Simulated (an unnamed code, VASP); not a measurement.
# LiF in VASP and in the unnamed code

File POSCAR:

```
LiF
1.0
    0.0000000000      1.9350255854      2.0391122889
    1.9350255854      0.0000000000      2.0391122889
    1.9350255854      1.9350255854      0.0000000000
Li F
1 1
Direct
    0.0000000000      0.0000000000      0.0000000000
    0.5000000000      0.5000000000      0.5000000000
```

Contents of INCAR.step1:

```
ALGO = Normal ; EDIFF = 1E-5
ENCUT = 520 ; GGA = PE
ISIF = 2 ; ISMEAR = 0
LASPH = True ; LCHARG = False
LREAL = False ; LWAVE = True
NBANDS = 12 ; NELM = 60
PREC = Accurate ; SIGMA = 0.01
```

INCAR.step2

```
ALGO = Normal ; EDIFF = 1E-6
ENCUT = 520 ; GGA = PE
HFSCREEN = 0.2079 ; ISIF = 2
ISMEAR = 0 ; ISTART = 1
LASPH = True ; LCHARG = False
LHFCALC = True ; LREAL = False
LWAVE = False ; NBANDS = 12
NELM = 60 ; PREC = Accurate
PRECFOCK = Normal ; SIGMA = 0.01
```

The input KPOINTS:

```
k-points
0
Gamma
  8 8 8
```

Input for the unnamed code:

```yaml
crystal:
  lattice:
    - [0.0, 1.9350255854, 2.0391122889]
    - [1.9350255854, 0.0, 2.0391122889]
    - [1.9350255854, 1.9350255854, 0.0]
  atoms:
    - { symbol: Li, position: [0.0, 0.0, 0.0] }
    - { symbol: F, position: [0.5, 0.5, 0.5] }
kpoints:
  mp_grid: { grid: [8, 8, 8] }
  band_path:
    path:
      - [0.0, 0.0, 0.0]
      - [0.5, 0.0, 0.5]
      - [0.625, 0.25, 0.625]
      - [0.375, 0.375, 0.75]
      - [0.5, 0.5, 0.5]
      - [0.5, 0.25, 0.75]
    npoints: 1
hamiltonian:
  xc: hse06
scf:
  occupations: { method: fixed }
  n_extra_bands: 4
output:
  forces: true
  stress: true
  eigenvalues: true
  write_density: true
  write_potential: true
  elf: true
  volumetric_format: npy
```

Change from the starting cell: epitaxial_xy strain -3.0%.

Alike in both runs: task single point; functional HSE06; k mesh 8 × 8 × 8; no spin polarisation.

```csv
,VASP,unnamed code
version,VASP 6.6.1,unnamed code
potentials or method,"VASP PAW PBE potentials, release 64 (Li_sv, F)","plane waves, PAW"
plane-wave cutoff (eV),520,420
occupations,"gaussian, width 0.01 eV",fixed
valence electrons in the cell,10,10
```

```csv
,VASP,unnamed code,unnamed code less VASP
gap on the k mesh at the Fermi level (eV),11.97,11.97,+0.009
```

The unnamed code's warnings: stress exchange threshold loose, stress scf threshold loose.

Noted on VASP's run: the cutoff is under 1.25 times that of the potentials, so the pressure is a little rough.

How long it took:

- unnamed code: 35 s of wall time on 1 NVIDIA H100 GPU, with 2 threads of an AMD EPYC 7R13 (Zen 3).

Each time is that of a single run on a shared host, so it is rough. A run may also have computed things that aren't shown. The unnamed code was a development build. These times show the scale of the cost.
